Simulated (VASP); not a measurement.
# Si (a cell with a defect) in VASP: a series of runs

The runs below take Si (a cell with a defect) through single point, with PBE.

Program: VASP 6.6.1. These are calculated values, not measurements. Logs are shortened: lines on timing, memory, paths and dates and some standing lists are left out, and cuts for length are marked.

## (1) The cell of the first run

The cell holds a defect, 17 atoms: a = 7.679 Å, b = 7.679 Å, c = 7.679 Å, α = 60.00°, β = 60.00°, γ = 60.00°.

## (2) Single point, PBE

INCAR reads:

```
  PREC = Accurate
  ENCUT = 400
  EDIFF = 1E-6
  ISMEAR = -1
  SIGMA = 0.05
  LREAL = F
  LASPH = T
  NELM = 120
  ALGO = Normal
  ISIF = 2
  LWAVE = F
  LCHARG = F
  GGA = PE
  NBANDS = 48
  GGA_COMPAT = F
```

KPOINTS reads:

```
Automatic mesh
0
Gamma
  2 2 2
```

POSCAR reads:

```
Si
1.0
    0.0000000000      5.4300000000      5.4300000000
    5.4300000000      0.0000000000      5.4300000000
    5.4300000000      5.4300000000      0.0000000000
Si
17
Direct
   -0.0248598527      0.0741900552     -0.0255913444
    0.1310264273      0.1295943831      0.1304118785
    0.0044257827     -0.0095521179      0.5016423573
    0.1311819521      0.1295813996      0.6070224678
    0.0168248619      0.5037740331      0.0163828729
    0.1021893186      0.6930364641      0.1016845304
    0.0168437385      0.5038157459      0.4615883057
    0.1345193370      0.6184773481      0.6229007366
    0.5022846225     -0.0095302947      0.0038166667
    0.6078011050      0.1296311234      0.1304110497
    0.5024451197     -0.0094751381      0.5016499079
    0.6328994475      0.1009666667      0.6322578269
    0.4620967772      0.5038273481      0.0163135359
    0.6233779926      0.6184304788      0.1339439227
    0.5085868324      0.4739205341      0.5079951197
    0.6231989871      0.6185932781      0.6227906998
    0.8364325967      0.4904143646      0.8357414365
```

Potentials or basis: VASP PAW PBE potentials, release 64 (Si).

The run is started by

```bash
> cat potpaw_PBE.64/Si/POTCAR > POTCAR
> mpirun -np 1 vasp_std > vasp.out
```

OUTCAR:

```text
PREC = Accurate
   ENCUT = 400
   EDIFF = 1E-6
   ISMEAR = -1
   LREAL = F
   LASPH = T
   NELM = 120
   ISIF = 2
   GGA = PE

 ion  position               nearest neighbor table
   1  0.975  0.074  0.974-   2 2.35  10 2.35   4 2.35   6 2.39  17 2.61
   2  0.131  0.130  0.130-   3 2.33   9 2.33   1 2.35   5 2.35
   3  0.004  0.990  0.502-  12 2.33   2 2.33   4 2.33   8 2.33
   4  0.131  0.130  0.607-  11 2.33   3 2.33   1 2.35   7 2.35
   5  0.017  0.504  0.016-   6 2.30   2 2.35  17 2.46  14 2.48   8 2.48
   6  0.102  0.693  0.102-   7 2.30  13 2.30   5 2.30   1 2.39
   7  0.017  0.504  0.462-   6 2.30   4 2.35  17 2.46  16 2.48   8 2.48
   8  0.135  0.618  0.623-   3 2.33  15 2.35  17 2.40   5 2.48   7 2.48
   9  0.502  0.990  0.004-  12 2.33   2 2.33  10 2.33  14 2.33
  10  0.608  0.130  0.130-  11 2.33   9 2.33   1 2.35  13 2.35
  11  0.502  0.991  0.502-  12 2.33  10 2.33   4 2.33  16 2.33
  12  0.633  0.101  0.632-  11 2.33   3 2.33   9 2.33  15 2.34
  13  0.462  0.504  0.016-   6 2.30  10 2.35  17 2.46  16 2.48  14 2.48
  14  0.623  0.618  0.134-   9 2.33  15 2.35  17 2.40   5 2.48  13 2.48
  15  0.509  0.474  0.508-  12 2.34  14 2.35   8 2.35  16 2.35
  16  0.623  0.619  0.623-  11 2.33  15 2.35  17 2.40  13 2.48   7 2.48
  17  0.836  0.490  0.836-  16 2.40   8 2.40  14 2.40   7 2.46  13 2.46   5 2.46   1 2.61

  LATTYP: Found a face centered cubic cell.
 ALAT       =    10.8600000000

  Lattice vectors:

 A1 = (   0.0000000000,   5.4300000000,   5.4300000000)
 A2 = (   5.4300000000,   0.0000000000,   5.4300000000)
 A3 = (   5.4300000000,   5.4300000000,   0.0000000000)

Analysis of symmetry for initial positions (statically):
=====================================================================
 Subroutine PRICEL returns:
 Original cell was already a primitive cell.

 Routine SETGRP: Setting up the symmetry group for a
 face centered cubic supercell.

 Subroutine GETGRP returns: Found  1 space group operations
 (whereof  1 operations were pure point group operations)
 out of a pool of 48 trial point group operations.

The static configuration has the point symmetry C_1 .

Analysis of symmetry for dynamics (positions and initial velocities):
=====================================================================
 Subroutine PRICEL returns:
 Original cell was already a primitive cell.

 Routine SETGRP: Setting up the symmetry group for a
 face centered cubic supercell.

 Subroutine GETGRP returns: Found  1 space group operations
 (whereof  1 operations were pure point group operations)
 out of a pool of 48 trial point group operations.

The dynamic configuration has the point symmetry C_1 .

 Subroutine INISYM returns: Found  1 space group operations
 (whereof  1 operations are pure point group operations),
 and found     1 'primitive' translations

----------------------------------------------------------------------------------------

                                     Primitive cell

  volume of cell :     320.2060

  direct lattice vectors                    reciprocal lattice vectors
     0.000000000  5.430000000  5.430000000    -0.092081031  0.092081031  0.092081031
     5.430000000  0.000000000  5.430000000     0.092081031 -0.092081031  0.092081031
     5.430000000  5.430000000  0.000000000     0.092081031  0.092081031 -0.092081031

  length of vectors
     7.679179644  7.679179644  7.679179644     0.159489025  0.159489025  0.159489025

  position of ions in fractional coordinates (direct lattice)
     0.975140147  0.074190055  0.974408656
     0.131026427  0.129594383  0.130411878
     0.004425783  0.990447882  0.501642357
     0.131181952  0.129581400  0.607022468
     0.016824862  0.503774033  0.016382873
     0.102189319  0.693036464  0.101684530
[... 9 lines left out ...]
     0.623198987  0.618593278  0.622790700
     0.836432597  0.490414365  0.835741437

  ion indices of the primitive-cell ions
   primitive index   ion index
                 1           1
                 2           2
                 3           3
                 4           4
                 5           5
                 6           6
[... 9 lines left out ...]
                16          16
                17          17

----------------------------------------------------------------------------------------

 KPOINTS: Automatic mesh

Automatic generation of k-mesh.
 Grid dimensions read from file:
 generate k-points for:    2    2    2

 Generating k-lattice:

  Cartesian coordinates                     Fractional coordinates (reciprocal lattice)
    -0.046040516  0.046040516  0.046040516     0.500000000  0.000000000  0.000000000
     0.046040516 -0.046040516  0.046040516     0.000000000  0.500000000  0.000000000
     0.046040516  0.046040516 -0.046040516     0.000000000  0.000000000  0.500000000

  Length of vectors
     0.079744512  0.079744512  0.079744512

  Shift w.r.t. Gamma in fractional coordinates (k-lattice)
     0.000000000  0.000000000  0.000000000

 Subroutine IBZKPT returns following result:
 ===========================================

 Found      8 irreducible k-points:

 Following reciprocal coordinates:
            Coordinates               Weight
  0.000000  0.000000  0.000000      1.000000
  0.500000  0.000000  0.000000      1.000000
  0.000000  0.500000  0.000000      1.000000
  0.000000  0.000000  0.500000      1.000000
  0.500000  0.500000  0.500000      1.000000
  0.500000  0.500000  0.000000      1.000000
  0.000000  0.500000  0.500000      1.000000
  0.500000  0.000000  0.500000      1.000000
   k-points           NKPTS =      8   k-points in BZ     NKDIM =      8   number of bands    NBANDS=     48
   number of dos      NEDOS =    301   number of ions     NIONS =     17
   total plane-waves  NPLWV = 125000
   dimension x,y,z NGX =    50 NGY =   50 NGZ =   50
   dimension x,y,z NGXF=   100 NGYF=  100 NGZF=  100
   ions per type =              17
   NGX,Y,Z   is equivalent  to a cutoff of  10.82, 10.82, 10.82 a.u.
   NGXF,Y,Z  is equivalent  to a cutoff of  21.65, 21.65, 21.65 a.u.
 SYSTEM =  unknown system
   PREC   = accura    normal or accurate (medium, high low for compatibility)
   ISTART =      0    job   : 0-new  1-cont  2-samecut
   ICHARG =      2    charge: 1-file 2-atom 10-const
   ISPIN  =      1    spin polarized calculation?
   LNONCOLLINEAR =      F non collinear calculations
   LSORBIT =      F    spin-orbit coupling
   LASPH  =      T    aspherical Exc in radial PAW
   ENCUT  =  400.0 eV  29.40 Ry    5.42 a.u.  12.52 12.52 12.52*2*pi/ulx,y,z
   NELM   =    120;   NELMIN=  2; NELMDL= -5     # of ELM steps
   EDIFF  = 0.1E-05   stopping-criterion for ELM
   LREAL  =      F    real-space projection
   EDIFFG = 0.1E-04   stopping-criterion for IOM
   NSW    =      0    number of steps for IOM
   IBRION =     -1    ionic relax: 0-MD 1-quasi-New 2-CG
   NFREE  =      0    steps in history (QN), initial steepest desc. (CG)
   ISIF   =      2    stress and relaxation
   ISYM   =      2    0-nonsym 1-usesym 2-fastsym
   POTIM  = 0.5000    time-step for ionic-motion
   TEBEG  =    0.0;   TEEND  =   0.0 temperature during run
   PSTRESS=    0.0 pullay stress
   NELECT =      68.0000    total number of electrons
   NUPDOWN=      -1.0000    fix difference up-down
   EMIN   =  10.00;   EMAX   =-10.00  energy-range for DOS
   EFERMI =   0.00;   METHOD = LEGACY
   ISMEAR =    -1;   SIGMA  =   0.05  broadening in eV -4-tet -1-fermi 0-gaus
   EFERMI_NEDOS =   21; number of points for ismear=-14 and -15
   IALGO  =     38    algorithm
   IMIX   =      4    mixing-type and parameters
     AMIX     =   0.40;   BMIX     =  1.00
     AMIX_MAG =   1.60;   BMIX_MAG =  1.00
  volume/ion in A,a.u.               =      18.84       127.11
  Fermi-wavevector in a.u.,A,eV,Ry     =   0.976715  1.845724 12.979587  0.953973
  Thomas-Fermi vector in A             =   2.107356
   LORBIT       =      0    0 simple, 1 ext, 2 COOP (PROOUT), +10 PAW based schemes
   GGA     = PE    functional components
   LHFCALC =     F    Hartree Fock is set to
   AEXX    =    0.0000 exact exchange contribution
   IVDW    =     0    specifies the selected vdW correction
   LEPSILON=     F    determine dielectric tensor
   LRPA    =     F    only Hartree local field effects (RPA)
 non-spin polarized calculation
  energy-cutoff  :      400.00
  volume of cell :      320.21
 maximum number of plane-waves:      5817
   NGX = 25   NGY = 25   NGZ = 25

 number of electron      67.9999999 magnetization

 Free energy of the ion-electron system (eV)
  ---------------------------------------------------
  ext. energy  EPLUGINS =         0.00000000
  ---------------------------------------------------
  free energy    TOTEN  =       -87.73207695 eV

  energy without entropy =      -87.67912713  energy(sigma->0) =      -87.70560204

 E-fermi :   6.7941     XC(G=0):  -9.6943

 val. band max:        6.7359349221   @ k =   0.0000   0.0000   0.0000
 cond. band min:       6.7953659123   @ k =   0.5000   0.0000   0.5000
 fundamental gap:      0.0594309902
 Fermi energy:         6.7941059276

 k-point     1 :       0.0000    0.0000    0.0000
  band No.  band energies     occupation
      1      -6.2378      2.00000
      2      -3.8694      2.00000
      3      -3.6012      2.00000
      4      -3.5999      2.00000
      5      -3.4025      2.00000
      6      -2.7200      2.00000
[... 38 lines left out ...]
     45       8.4441      0.00000
     46       8.8848      0.00000

 k-point     2 :       0.5000    0.0000    0.0000
  band No.  band energies     occupation
      1      -5.7770      2.00000
      2      -4.9884      2.00000
      3      -3.6156      2.00000
      4      -3.3961      2.00000
      5      -3.2046      2.00000
      6      -3.0093      2.00000
[... 286 lines left out ...]
 k-point     8 :       0.5000    0.0000    0.5000
  band No.  band energies     occupation
      1      -5.6462      2.00000
      2      -4.7089      2.00000
      3      -4.0452      2.00000
      4      -3.8513      2.00000
      5      -3.7972      2.00000
      6      -3.6362      2.00000
[... 38 lines left out ...]
     45      10.2820      0.00000
     46      10.4127      0.00000
 [bands above 46 left out]

------------------------ aborting loop because EDIFF is reached ----------------------------------------

  FORCE on cell =-STRESS in cart. coord.  units (eV):
  Direction    XX          YY          ZZ          XY          YZ          ZX
  --------------------------------------------------------------------------------------
  -------------------------------------------------------------------------------------
  Total        8.8280671      8.8283627      8.8300552      0.8930265      0.8880341     -0.8990549
  in kB       44.1719655     44.1734445     44.1819131      4.4683322      4.4433521     -4.4984958
  external PRESSURE =      44.1757744 kB  Pullay stress =       0.0000000 kB

 VOLUME and BASIS-vectors are now :
 -----------------------------------------------------------------------------
  energy-cutoff  :      400.00
  volume of cell :      320.21
      direct lattice vectors                 reciprocal lattice vectors
     0.000000000  5.430000000  5.430000000    -0.092081031  0.092081031  0.092081031
     5.430000000  0.000000000  5.430000000     0.092081031 -0.092081031  0.092081031
     5.430000000  5.430000000  0.000000000     0.092081031  0.092081031 -0.092081031

 POSITION                                       TOTAL-FORCE (eV/Angst)
 -----------------------------------------------------------------------------------
      5.69389     10.58605      5.69786        -0.001741     -0.002719      0.001063
      1.41183      1.41961      1.41517         0.002197      0.004021      0.003575
      8.10205      2.74795      5.40216         0.004445      0.001001      0.007736
      3.99976      4.00845      1.41594         0.002095     -0.001420      0.001356
      2.82445      0.18032      2.82685         0.001335     -0.003643      0.001217
      4.31534      1.10704      4.31808        -0.010031      0.008411     -0.010417
[... 9 lines left out ...]
      6.74071      6.76572      6.74293        -0.006511      0.004876     -0.002643
      7.20103      9.07991      7.20478         0.002846     -0.000526      0.000520
 -----------------------------------------------------------------------------------
    total drift:                                0.000040     -0.000091      0.000037

  FREE ENERGIE OF THE ION-ELECTRON SYSTEM (eV)
  ---------------------------------------------------
  free  energy   TOTEN  =       -87.7320769482 eV

  energy  without entropy=      -87.6791271288  energy(sigma->0) =      -87.70560204
```

Run time: 1.9 min. Hardware: 1 thread of Intel Xeon 8481C, shared host; peak memory 0.34 GiB.

Results:

| Property | Result |
| --- | --- |
| Free energy | -87.7321 eV |
| Pressure | 4.4 GPa |
| Largest force | 0.017 eV/Å |
| Band gap on the k mesh | zero (bands 34 and 35 overlap by 0.06 eV) |

Forces on the atoms (eV/Å):
```
Si  -0.002 -0.003  0.001
Si   0.002  0.004  0.004
Si   0.004  0.001  0.008
Si   0.002 -0.001  0.001
Si   0.001 -0.004  0.001
Si  -0.010  0.008 -0.010
Si   0.001  0.000  0.000
Si  -0.005 -0.001 -0.003
Si   0.004  0.001  0.002
Si   0.002 -0.002 -0.002
Si   0.004 -0.010  0.000
Si   0.003  0.001  0.001
Si   0.001  0.000  0.003
Si  -0.001 -0.002  0.000
Si  -0.002  0.004 -0.003
Si  -0.007  0.005 -0.003
Si   0.003 -0.001  0.001
```

Stress tensor (GPa, compression positive):
```
 4.42  0.45 -0.45
 0.45  4.42  0.44
-0.45  0.44  4.42
```

Levels at points of the mesh, in eV from the Fermi level:
```csv
k point,band 32,band 33,band 34,band 35,band 36,band 37
"(0.00, 0.00, 0.00)",-0.72,-0.72,-0.51,-0.06,-0.06,0.25
"(0.50, 0.00, 0.00)",-1.37,-0.90,-0.16,0.17,0.70,0.92
"(0.00, 0.50, 0.00)",-1.31,-1.31,-0.26,0.38,0.38,1.18
"(0.00, 0.00, 0.50)",-1.37,-0.90,-0.16,0.17,0.70,0.92
"(0.50, 0.50, 0.50)",-1.37,-0.90,-0.16,0.17,0.70,0.92
"(0.50, 0.50, 0.00)",-1.73,-0.78,0.00,0.39,1.29,1.45
"(0.00, 0.50, 0.50)",-1.73,-0.78,0.00,0.39,1.29,1.45
"(0.50, 0.00, 0.50)",-1.73,-0.78,0.00,0.39,1.29,1.45
```

Caveat: the k points lie up to 0.50 Å⁻¹ apart.

## (3) Single point, PBE

INCAR reads:

```
SYSTEM = Si
PREC     = Accurate       ! precision mode
ENCUT    = 400            ! plane-wave cutoff, eV
EDIFF    = 1E-6           ! SCF threshold, eV
ISMEAR   = -1             ! smearing method
SIGMA    = 0.05           ! smearing width, eV
LREAL    = .FALSE.        ! projectors in reciprocal space
LASPH    = .TRUE.         ! aspherical terms in the spheres
NELM     = 120            ! most SCF steps
ALGO     = Normal         ! electronic algorithm
ISIF     = 2              ! what is computed and relaxed
LWAVE    = .FALSE.        ! write WAVECAR
LCHARG   = .FALSE.        ! write CHGCAR
GGA      = PE             ! functional
NBANDS   = 48             ! bands
GGA_COMPAT= .FALSE.
```

KPOINTS reads:

```
Automatic mesh
0
G
  2 2 2
  0 0 0
```

POSCAR reads:

```
Si
1.0
    0.0000000000      5.4300000000      5.4300000000
    5.4300000000      0.0000000000      5.4300000000
    5.4300000000      5.4300000000      0.0000000000
Si
17
Direct
    0.0171838858     -0.0332630755      0.0164013812
    0.1308767035      0.1123947514      0.1308428177
    0.0061062615      0.0068486188      0.5020290976
    0.1368049724      0.1274771639      0.6226762431
   -0.0258818600      0.4791689687     -0.0258332413
    0.1017284530      0.6063214549      0.1017763352
    0.0160790055      0.5211810313      0.4625368324
    0.1306483425      0.6356411602      0.6073943831
    0.5019909761      0.0069445672      0.0060874770
    0.6227470534      0.1273503683      0.1368207182
    0.5102445672      0.0151915285      0.5102550645
    0.6346436464      0.1395679558      0.6346655617
    0.4622167587      0.5219825046      0.0160788214
    0.6074152855      0.6358261510      0.1307946593
    0.5018470534      0.5109783610      0.5019709945
    0.6225547882      0.6418273481      0.6223509208
    0.8331207182      0.3382870166      0.8342492634
```

Potentials or basis: VASP PAW PBE potentials, release 64 (Si).

The run is started by

```bash
> cat potpaw_PBE.64/Si/POTCAR > POTCAR
> mpirun -np 1 vasp_std > vasp.out
```

It took 2.2 min on 1 thread of Intel Xeon (Emerald Rapids), shared host; peak memory 0.34 GiB.

The run converged. Its results:

| Quantity | Value |
| --- | --- |
| Free energy | -87.7302 eV |
| Pressure | 4.4 GPa |
| Largest force | 0.053 eV/Å |
| Band gap on the k mesh | zero (bands 34 and 35 overlap by 0.04 eV) |

Forces in eV/Å, atoms in the order of the input:
```
Si  -0.001 -0.013 -0.006
Si   0.001  0.009 -0.001
Si  -0.004 -0.003 -0.003
Si   0.007 -0.006 -0.008
Si  -0.005  0.003 -0.004
Si   0.009  0.010  0.007
Si  -0.013 -0.009  0.000
Si   0.002  0.000  0.013
Si  -0.002 -0.003 -0.003
Si  -0.003 -0.004  0.003
Si  -0.007 -0.010 -0.006
Si  -0.004  0.000 -0.002
Si   0.000 -0.009 -0.019
Si   0.013  0.001  0.001
Si  -0.001 -0.006 -0.003
Si  -0.005  0.007 -0.008
Si   0.015  0.033  0.038
```

Stress tensor (GPa, compression positive):
```
 4.39 -0.44 -0.45
-0.44  4.38 -0.44
-0.45 -0.44  4.41
```

Levels at points of the mesh, in eV from the Fermi level:
| k point | band 31 | band 32 | band 33 | band 34 | band 35 | band 36 | band 37 | band 38 |
| --- | --- | --- | --- | --- | --- | --- | --- | --- |
| (0.00, 0.00, 0.00) | -1.15 | -0.70 | -0.70 | -0.49 | -0.05 | -0.04 | 0.27 | 0.28 |
| (0.50, 0.00, 0.00) | -1.38 | -1.35 | -0.86 | -0.17 | 0.21 | 0.70 | 0.94 | 1.07 |
| (0.00, 0.50, 0.00) | -1.38 | -1.35 | -0.86 | -0.17 | 0.21 | 0.70 | 0.93 | 1.07 |
| (0.00, 0.00, 0.50) | -1.38 | -1.35 | -0.86 | -0.18 | 0.21 | 0.70 | 0.94 | 1.07 |
| (0.50, 0.50, 0.50) | -1.37 | -1.29 | -1.29 | -0.23 | 0.38 | 0.40 | 1.21 | 1.21 |
| (0.50, 0.50, 0.00) | -1.88 | -1.71 | -0.73 | -0.01 | 0.41 | 1.33 | 1.48 | 1.59 |
| (0.00, 0.50, 0.50) | -1.88 | -1.71 | -0.73 | -0.01 | 0.41 | 1.33 | 1.48 | 1.59 |
| (0.50, 0.00, 0.50) | -1.88 | -1.71 | -0.73 | -0.01 | 0.41 | 1.33 | 1.48 | 1.59 |

Caveat: the k points lie up to 0.50 Å⁻¹ apart.

The gap in the log of VASP goes by the Fermi energy; the results here count the filled bands.